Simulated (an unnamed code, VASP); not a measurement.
**One calculation of Ga2SiS, two programs**

```
Ga Si S
1.0
     1.85500    1.07098    6.06333
    -1.85500    1.07098    6.06333
     0.00000   -2.14197    6.06333
Ga Si S
2 1 1
Cartesian
  0.0000 0.0000 15.9162
  0.0000 0.0000 6.8212
  0.0000 0.0000 0.0000
  0.0000 0.0000 9.0950
```

Alike in both runs: task relaxation of cell and atoms; functional PBE; k mesh 4 × 4 × 4; occupations gaussian, width 0.15 eV; no spin polarisation.

|  | VASP | unnamed code |
| --- | --- | --- |
| version | VASP 6.6.1 | unnamed code |
| potentials or method | VASP PAW PBE potentials, release 64 (Ga_d, Si, S) | scalar-relativistic, plane waves, PAW |
| plane-wave cutoff (eV) | 500 | 420 |
| valence electrons in the cell | 36 | 36 |

```tsv
	VASP	unnamed code	unnamed code less VASP
gap on the k mesh at the Fermi level, each at its own relaxed structure (eV)	none	none	-
relaxed volume (Å³/atom)	22.54	22.46	-0.077
relaxed length of the cell vector where the two differ most in proportion (Å)	6.849	6.828	-0.0208
```

A gap of «none» marks a metal or a gap that the smearing closes.

The k mesh is coarse, so the values compare programs but aren't converged. Noted on VASP's run: the volume moved by over 15 %.

Run times:

- unnamed code: 31 s of wall time on 1 thread of an Intel Xeon at 2.5 GHz (Skylake/Cascade Lake), started by `dft run input.yaml --threads 1 --pin off --max-ram 2560MiB --backend cpu --events-out ev --progress --plain --runs-dir out`.

Each run was timed once on a host shared with other jobs, which can slow it. The unnamed code's time covers its whole relaxation, of 5 steps. The unnamed code was a development build.
